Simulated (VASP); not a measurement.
# Ga4AsP3 (Pm) in VASP: further runs

Runs on Ga4AsP3. Level: PBE. Tasks: single point.

Program: VASP 6.6.1. These are calculated values, not measurements. Logs are shortened: lines on timing, memory, paths and dates and some standing lists are left out, and cuts for length are marked.

### Step 1. The cell of the first run

It takes space group Pm (No. 6, monoclinic). The conventional cell has a = 6.397 Å, b = 3.881 Å, c = 6.717 Å, α = 90.00°, β = 90.01°, γ = 90.00°. P (site symmetry m) has 4 Ga at 2.37 to 2.38 Å within 3.1 Å. Within 3.1 Å of P (site symmetry m) lie 4 Ga at 2.36 to 2.37 Å. P (site symmetry m) has 4 Ga at 2.35 to 2.38 Å within 3.1 Å. As (site symmetry m) has 4 Ga at 2.42 to 2.45 Å within 3.2 Å. Within 3.1 Å of Ga (site symmetry m) lie 3 P at 2.36 to 2.37 Å and 1 As at 2.43 Å. Within 3.1 Å of Ga (site symmetry m) lie 2 P at 2.35 to 2.36 Å and 2 As at 2.42 Å. Within 3.1 Å of Ga (site symmetry m) lie 4 P at 2.37 to 2.38 Å. Ga (site symmetry m) has 3 P at 2.37 Å and 1 As at 2.45 Å within 3.1 Å.

### Step 2. Single point, PBE

Contents of INCAR:

```
SYSTEM = Ga4AsP3
ALGO = Normal
EDIFF = 1E-7
ENCUT = 520
GGA = PE
ISIF = 2
ISMEAR = -1
LASPH = .TRUE.
LCHARG = .FALSE.
LREAL = .FALSE.
LWAVE = .FALSE.
NBANDS = 46
NELM = 80
PREC = Accurate
SIGMA = 0.02
```

Contents of KPOINTS:

```
k-points
0
G
  4 6 4
  0 0 0
```

Contents of POSCAR:

```
Ga4AsP3
1.0
    6.3973822449      0.0000000000      0.0003112478
    0.0000000000      3.8807973677      0.0000000000
    0.0003299387      0.0000000000      6.7169423280
P As Ga
3 1 4
Direct
   -0.0005561977      0.0000000000      0.3307920836
    0.0012390729      0.5000000000      0.8355916805
    0.4997347524      0.5000000000      0.1675334806
    0.5020536499      0.0000000000      0.6660286639
    0.3706092519      0.0000000000      0.3263827276
    0.3708116198      0.5000000000      0.8405320415
    0.8717297021      0.5000000000      0.1666743209
    0.8843781487      0.0000000000      0.6664650014
```

Potentials or basis: VASP PAW PBE potentials, release 64 (P, As, Ga_d).

On the command line:

```bash
$ cat potpaw_PBE.64/P/POTCAR potpaw_PBE.64/As/POTCAR potpaw_PBE.64/Ga_d/POTCAR > POTCAR
$ mpirun -np 1 vasp_std > vasp.out
```

OUTCAR:

```text
SYSTEM = Ga4AsP3
   EDIFF = 1E-7
   ENCUT = 520
   GGA = PE
   ISIF = 2
   ISMEAR = -1
   LASPH = .TRUE.
   LREAL = .FALSE.
   NELM = 80
   PREC = Accurate

 ion  position               nearest neighbor table
   1  0.999  0.000  0.331-   8 2.37   5 2.37   7 2.38   7 2.38
   2  0.001  0.500  0.836-   6 2.36   8 2.37   8 2.37   7 2.37
   3  0.500  0.500  0.168-   6 2.35   5 2.36   5 2.36   7 2.38
   4  0.502  0.000  0.666-   6 2.42   6 2.42   5 2.43   8 2.45
   5  0.371  0.000  0.326-   3 2.36   3 2.36   1 2.37   4 2.43
   6  0.371  0.500  0.841-   3 2.35   2 2.36   4 2.42   4 2.42
   7  0.872  0.500  0.167-   2 2.37   1 2.38   1 2.38   3 2.38
   8  0.884  0.000  0.666-   2 2.37   2 2.37   1 2.37   4 2.45

  LATTYP: Found a simple monoclinic cell.
 ALAT       =     6.3973822525
 B/A-ratio  =     0.6066227114
 C/A-ratio  =     1.0499516945
 COS(beta)  =    -0.0000977727

  Lattice vectors:

 A1 = (   6.3973822449,   0.0000000000,   0.0003112478)
 A2 = (   0.0000000000,  -3.8807973677,   0.0000000000)
 A3 = (  -0.0003299387,   0.0000000000,  -6.7169423280)

Analysis of symmetry for initial positions (statically):
=====================================================================
 Subroutine PRICEL returns:
 Original cell was already a primitive cell.

 Routine SETGRP: Setting up the symmetry group for a
 simple monoclinic supercell.

 Subroutine GETGRP returns: Found  2 space group operations
 (whereof  2 operations were pure point group operations)
 out of a pool of  4 trial point group operations.

The static configuration has the point symmetry C_1h.

Analysis of symmetry for dynamics (positions and initial velocities):
=====================================================================
 Subroutine PRICEL returns:
 Original cell was already a primitive cell.

 Routine SETGRP: Setting up the symmetry group for a
 simple monoclinic supercell.

 Subroutine GETGRP returns: Found  2 space group operations
 (whereof  2 operations were pure point group operations)
 out of a pool of  4 trial point group operations.

The dynamic configuration has the point symmetry C_1h.

 Subroutine INISYM returns: Found  2 space group operations
 (whereof  2 operations are pure point group operations),
 and found     1 'primitive' translations

----------------------------------------------------------------------------------------

                                     Primitive cell

  volume of cell :     166.7612

  direct lattice vectors                    reciprocal lattice vectors
     6.397382245  0.000000000  0.000311248     0.156313937  0.000000000 -0.000007678
     0.000000000  3.880797368  0.000000000     0.000000000  0.257679004  0.000000000
     0.000329939  0.000000000  6.716942328    -0.000007243  0.000000000  0.148877265

  length of vectors
     6.397382252  3.880797368  6.716942336     0.156313937  0.257679004  0.148877265

  position of ions in fractional coordinates (direct lattice)
     0.999443802  0.000000000  0.330792084
     0.001239073  0.500000000  0.835591681
     0.499734752  0.500000000  0.167533481
     0.502053650  0.000000000  0.666028664
     0.370609252  0.000000000  0.326382728
     0.370811620  0.500000000  0.840532041
     0.871729702  0.500000000  0.166674321
     0.884378149  0.000000000  0.666465001

  ion indices of the primitive-cell ions
   primitive index   ion index
                 1           1
                 2           2
                 3           3
                 4           4
                 5           5
                 6           6
                 7           7
                 8           8

----------------------------------------------------------------------------------------

 KPOINTS: k-points

Automatic generation of k-mesh.
 Grid dimensions read from file:
 generate k-points for:    4    6    4

 Generating k-lattice:

  Cartesian coordinates                     Fractional coordinates (reciprocal lattice)
     0.039078484  0.000000000 -0.000001920     0.250000000  0.000000000  0.000000000
     0.000000000  0.042946501  0.000000000     0.000000000  0.166666667  0.000000000
    -0.000001811  0.000000000  0.037219316     0.000000000  0.000000000  0.250000000

  Length of vectors
     0.039078484  0.042946501  0.037219316

  Shift w.r.t. Gamma in fractional coordinates (k-lattice)
     0.000000000  0.000000000  0.000000000

 Subroutine IBZKPT returns following result:
 ===========================================

 Found     40 irreducible k-points:

 Following reciprocal coordinates:
            Coordinates               Weight
  0.000000  0.000000  0.000000      1.000000
  0.250000  0.000000  0.000000      2.000000
  0.500000  0.000000  0.000000      1.000000
  0.000000  0.166667  0.000000      2.000000
  0.250000  0.166667  0.000000      4.000000
  0.500000  0.166667  0.000000      2.000000
[... 16 lines left out ...]
  0.500000  0.333333  0.250000      4.000000
 -0.250000  0.333333  0.250000      4.000000
 [... further k-points ...]
   k-points           NKPTS =     40   k-points in BZ     NKDIM =     40   number of bands    NBANDS=     46
   number of dos      NEDOS =    301   number of ions     NIONS =      8
   total plane-waves  NPLWV =  72000
   dimension x,y,z NGX =    48 NGY =   30 NGZ =   50
   dimension x,y,z NGXF=    96 NGYF=   60 NGZF=  100
   ions per type =               3   1   4
   NGX,Y,Z   is equivalent  to a cutoff of  12.47, 12.85, 12.38 a.u.
   NGXF,Y,Z  is equivalent  to a cutoff of  24.95, 25.70, 24.75 a.u.
 SYSTEM =  Ga4AsP3
   PREC   = accura    normal or accurate (medium, high low for compatibility)
   ISTART =      0    job   : 0-new  1-cont  2-samecut
   ICHARG =      2    charge: 1-file 2-atom 10-const
   ISPIN  =      1    spin polarized calculation?
   LNONCOLLINEAR =      F non collinear calculations
   LSORBIT =      F    spin-orbit coupling
   LASPH  =      T    aspherical Exc in radial PAW
   ENCUT  =  520.0 eV  38.22 Ry    6.18 a.u.  11.89  7.22 12.49*2*pi/ulx,y,z
   NELM   =     80;   NELMIN=  2; NELMDL= -5     # of ELM steps
   EDIFF  = 0.1E-06   stopping-criterion for ELM
   LREAL  =      F    real-space projection
   EDIFFG = 0.1E-05   stopping-criterion for IOM
   NSW    =      0    number of steps for IOM
   IBRION =     -1    ionic relax: 0-MD 1-quasi-New 2-CG
   NFREE  =      0    steps in history (QN), initial steepest desc. (CG)
   ISIF   =      2    stress and relaxation
   ISYM   =      2    0-nonsym 1-usesym 2-fastsym
   POTIM  = 0.5000    time-step for ionic-motion
   TEBEG  =    0.0;   TEEND  =   0.0 temperature during run
   PSTRESS=    0.0 pullay stress
   NELECT =      72.0000    total number of electrons
   NUPDOWN=      -1.0000    fix difference up-down
   EMIN   =  10.00;   EMAX   =-10.00  energy-range for DOS
   EFERMI =   0.00;   METHOD = LEGACY
   ISMEAR =    -1;   SIGMA  =   0.02  broadening in eV -4-tet -1-fermi 0-gaus
   EFERMI_NEDOS =   21; number of points for ismear=-14 and -15
   IALGO  =     38    algorithm
   IMIX   =      4    mixing-type and parameters
     AMIX     =   0.40;   BMIX     =  1.00
     AMIX_MAG =   1.60;   BMIX_MAG =  1.00
  volume/ion in A,a.u.               =      20.85       140.67
  Fermi-wavevector in a.u.,A,eV,Ry     =   1.237335  2.338224 20.830498  1.530998
  Thomas-Fermi vector in A             =   2.371907
   LORBIT       =      0    0 simple, 1 ext, 2 COOP (PROOUT), +10 PAW based schemes
   GGA     = PE    functional components
   LHFCALC =     F    Hartree Fock is set to
   AEXX    =    0.0000 exact exchange contribution
   IVDW    =     0    specifies the selected vdW correction
   LEPSILON=     F    determine dielectric tensor
   LRPA    =     F    only Hartree local field effects (RPA)
 non-spin polarized calculation
  energy-cutoff  :      520.00
  volume of cell :      166.76
 maximum number of plane-waves:      4513
   NGX = 23   NGY = 15   NGZ = 25

 number of electron      71.9999983 magnetization

 Free energy of the ion-electron system (eV)
  ---------------------------------------------------
  ext. energy  EPLUGINS =         0.00000000
  ---------------------------------------------------
  free energy    TOTEN  =       -35.47046656 eV

  energy without entropy =      -35.47046656  energy(sigma->0) =      -35.47046656

 E-fermi :   5.0067     XC(G=0):  -9.7594

 val. band max:        4.6120345784   @ k =   0.0000   0.0000   0.0000
 cond. band min:       5.7285199022   @ k =   0.0000   0.0000   0.0000
 fundamental gap:      1.1164853239
 Fermi energy:         5.0066972723

 k-point     1 :       0.0000    0.0000    0.0000
  band No.  band energies     occupation
      1     -10.3053      2.00000
      2     -10.2733      2.00000
      3     -10.2628      2.00000
      4     -10.2068      2.00000
      5     -10.2006      2.00000
      6     -10.1833      2.00000
[... 38 lines left out ...]
     45       9.1413      0.00000
     46      10.0343      0.00000

 k-point     2 :       0.2500    0.0000    0.0000
  band No.  band energies     occupation
      1     -10.3024      2.00000
      2     -10.2696      2.00000
      3     -10.2598      2.00000
      4     -10.2063      2.00000
      5     -10.2007      2.00000
      6     -10.1877      2.00000
[... 38 lines left out ...]
     45       8.8812      0.00000
     46       9.6477      0.00000

 k-point     3 :       0.5000    0.0000    0.0000
  band No.  band energies     occupation
      1     -10.2993      2.00000
      2     -10.2682      2.00000
      3     -10.2526      2.00000
      4     -10.2057      2.00000
      5     -10.2017      2.00000
      6     -10.1936      2.00000
[... 1018 lines left out ...]
     45      10.0586      0.00000
     46      10.0986      0.00000

 k-point    24 :      -0.2500    0.3333    0.2500
  band No.  band energies     occupation
      1     -10.2982      2.00000
      2     -10.2866      2.00000
      3     -10.2646      2.00000
      4     -10.2417      2.00000
      5     -10.1858      2.00000
      6     -10.1752      2.00000
[... 38 lines left out ...]
     45       9.9802      0.00000
     46      10.1532      0.00000

 [... further k-points ...]

------------------------ aborting loop because EDIFF is reached ----------------------------------------

  FORCE on cell =-STRESS in cart. coord.  units (eV):
  Direction    XX          YY          ZZ          XY          YZ          ZX
  --------------------------------------------------------------------------------------
  -------------------------------------------------------------------------------------
  Total        2.6025251      2.7091085      2.6882468      0.0000000      0.0000000     -0.0025535
  in kB       25.0040652     26.0280778     25.8276466      0.0000000      0.0000000     -0.0245334
  external PRESSURE =      25.6199299 kB  Pullay stress =       0.0000000 kB

 VOLUME and BASIS-vectors are now :
 -----------------------------------------------------------------------------
  energy-cutoff  :      520.00
  volume of cell :      166.76
      direct lattice vectors                 reciprocal lattice vectors
     6.397382245  0.000000000  0.000311248     0.156313937  0.000000000 -0.000007678
     0.000000000  3.880797368  0.000000000     0.000000000  0.257679004  0.000000000
     0.000329939  0.000000000  6.716942328    -0.000007243  0.000000000  0.148877265

 POSITION                                       TOTAL-FORCE (eV/Angst)
 -----------------------------------------------------------------------------------
      6.39393      0.00000      2.22222        -0.005323      0.000000     -0.005872
      0.00820      1.94040      5.61262        -0.010749      0.000000      0.004221
      3.19705      1.94040      1.12547         0.010314      0.000000      0.009357
      3.21205      0.00000      4.47383         0.011462      0.000000     -0.012550
      2.37104      0.00000      2.19241        -0.022717      0.000000     -0.056345
      2.37250      1.94040      5.64592        -0.042111      0.000000      0.059477
      5.57684      1.94040      1.11981        -0.003501      0.000000      0.004185
      5.65792      0.00000      4.47688         0.062624      0.000000     -0.002473
 -----------------------------------------------------------------------------------
    total drift:                                0.000951      0.000000      0.002140

  FREE ENERGIE OF THE ION-ELECTRON SYSTEM (eV)
  ---------------------------------------------------
  free  energy   TOTEN  =       -35.4704665582 eV

  energy  without entropy=      -35.4704665582  energy(sigma->0) =      -35.47046656
```

Wall time 5.1 min (1 thread of Intel Xeon Platinum 8488C (Sapphire Rapids), shared host); peak memory 0.4 GiB.

Results:

| Item | Value |
| --- | --- |
| Free energy | -35.4705 eV |
| Pressure | 2.6 GPa |
| Largest force | 0.073 eV/Å |
| Band gap on the k mesh | 1.12 eV |

Forces on the atoms (eV/Å):
```
P   -0.005  0.000 -0.006
P   -0.011  0.000  0.004
P    0.010  0.000  0.009
As   0.011  0.000 -0.013
Ga  -0.023  0.000 -0.056
Ga  -0.042  0.000  0.059
Ga  -0.004  0.000  0.004
Ga   0.063  0.000 -0.002
```

Stress tensor (GPa, compression positive):
```
2.50 0.00 0.00
0.00 2.60 0.00
0.00 0.00 2.58
```

A k mesh can miss the band edges.

### Step 3. Single point, PBE

This run uses another cell than the first one, of 21.53 Å³/atom.

Contents of INCAR:

```
SYSTEM = Ga4AsP3
PREC     = Accurate       ! precision mode
ENCUT    = 520            ! plane-wave cutoff, eV
EDIFF    = 1E-7           ! SCF threshold, eV
ISMEAR   = -1             ! smearing method
SIGMA    = 0.02           ! smearing width, eV
LREAL    = .FALSE.        ! projectors in reciprocal space
LASPH    = .TRUE.         ! aspherical terms in the spheres
NELM     = 60             ! most SCF steps
ALGO     = Normal         ! electronic algorithm
ISIF     = 2              ! what is computed and relaxed
LWAVE    = .FALSE.        ! write WAVECAR
LCHARG   = .FALSE.        ! write CHGCAR
GGA      = PE             ! functional
NBANDS   = 46             ! bands
```

Contents of KPOINTS:

```
regular mesh
0
G
  4 6 4
  0 0 0
```

Contents of POSCAR:

```
Ga4AsP3
1.0
    6.4610979994      0.0000000000      0.0002623999
    0.0000000000      3.9246992176      0.0000000000
    0.0002783160      0.0000000000      6.7913650601
P As Ga
3 1 4
Direct
   -0.0007777400      0.0000000000      0.3305532930
    0.0011459981      0.5000000000      0.8357394281
    0.4995313305      0.5000000000      0.1676419492
    0.5019546915      0.0000000000      0.6660047215
    0.3704917653      0.0000000000      0.3259659314
    0.3708020996      0.5000000000      0.8409969041
    0.8716538007      0.5000000000      0.1666831012
    0.8851980542      0.0000000000      0.6664146715
```

Potentials or basis: VASP PAW PBE potentials, release 64 (P, As, Ga_d).

On the command line:

```bash
$ cat potpaw_PBE.64/P/POTCAR potpaw_PBE.64/As/POTCAR potpaw_PBE.64/Ga_d/POTCAR > POTCAR
$ mpirun -np 1 vasp_std > vasp.out
```

It took 5.9 min on 1 thread of Intel Xeon Platinum 8488C (Sapphire Rapids), shared host; peak memory 0.42 GiB.

The run converged. Its results:

- Free energy: -35.5143 eV
- Pressure: 0.1 GPa
- Largest force: 0.018 eV/Å
- Band gap on the k mesh: 1.01 eV

Forces on the atoms (eV/Å):
```
P   -0.001  0.000  0.000
P    0.001  0.000  0.000
P   -0.001  0.000 -0.002
As   0.001  0.000  0.001
Ga  -0.004  0.000 -0.014
Ga  -0.009  0.000  0.015
Ga   0.002  0.000 -0.001
Ga   0.013  0.000  0.000
```

Levels at points of the mesh, in eV from the valence-band top:
| k point | band 34 | band 35 | band 36 | band 37 | band 38 | band 39 |
| --- | --- | --- | --- | --- | --- | --- |
| (0.00, 0.00, 0.00) | -0.24 | -0.05 | 0.00 | 1.01 | 1.17 | 1.42 |
| (0.50, 0.00, 0.00) | -0.91 | -0.57 | -0.51 | 1.43 | 1.52 | 1.65 |
| (0.00, 0.50, 0.00) | -2.30 | -2.26 | -2.07 | 2.71 | 2.73 | 3.79 |
| (0.50, 0.50, 0.00) | -2.02 | -1.98 | -1.68 | 2.32 | 2.35 | 2.50 |
| (0.00, 0.00, 0.50) | -0.96 | -0.89 | -0.49 | 1.76 | 1.92 | 2.54 |
| (0.50, 0.00, 0.50) | -1.67 | -1.65 | -1.09 | 2.12 | 2.15 | 2.20 |
| (0.00, 0.50, 0.50) | -2.36 | -1.27 | -1.15 | 1.36 | 1.49 | 2.48 |
| (0.50, 0.50, 0.50) | -2.03 | -1.91 | -1.84 | 1.34 | 1.50 | 1.52 |

A k mesh can miss the band edges.
